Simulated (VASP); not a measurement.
Crystal: SnTe.

```
CELL_PARAMETERS angstrom
3.90470 0.00000 0.00000
0.00000 3.90470 0.00000
0.00000 0.00000 3.90470
ATOMIC_POSITIONS crystal
Te 0.50000 0.50000 0.50000
Sn 0.00000 0.00000 0.00000
```

Program: VASP 6.6.1. Alike in all runs: task single point; potentials or basis VASP PAW PBE potentials, release 64 (Te, Sn_d); no spin polarisation; cell as given.

Task: Order these runs on this cell by their pressure, lowest first.
A. level r2SCAN0; k mesh 4 × 4 × 4; cutoff (eV) 520; smearing fermi-dirac 0.05 eV; grid for exact exchange (PRECFOCK) Normal; share of exact exchange 0.25
B. level PBE; k mesh 7 × 7 × 7; cutoff (eV) 500; smearing gaussian 0.018 eV
C. level HF; k mesh 4 × 4 × 4; cutoff (eV) 520; smearing fermi-dirac 0.05 eV; grid for exact exchange (PRECFOCK) Normal; share of exact exchange 1

Result: B (-1.2 GPa), A (0.5 GPa), C (5.1 GPa).

Caveats: some runs use coarse meshes; the PAW data sets were made with another functional, which shifts forces and pressure a little (at least some runs).

Wall time of the runs with 2 atoms in the input: PBE single point, 14 s; HF single point, 11 min; r2SCAN0 single point, 12 min. They ran on one MPI rank of Intel Xeon Platinum 8488C (Sapphire Rapids). The times give a sense of scale, and aren't a controlled comparison. The hosts were shared, so the times are rough.
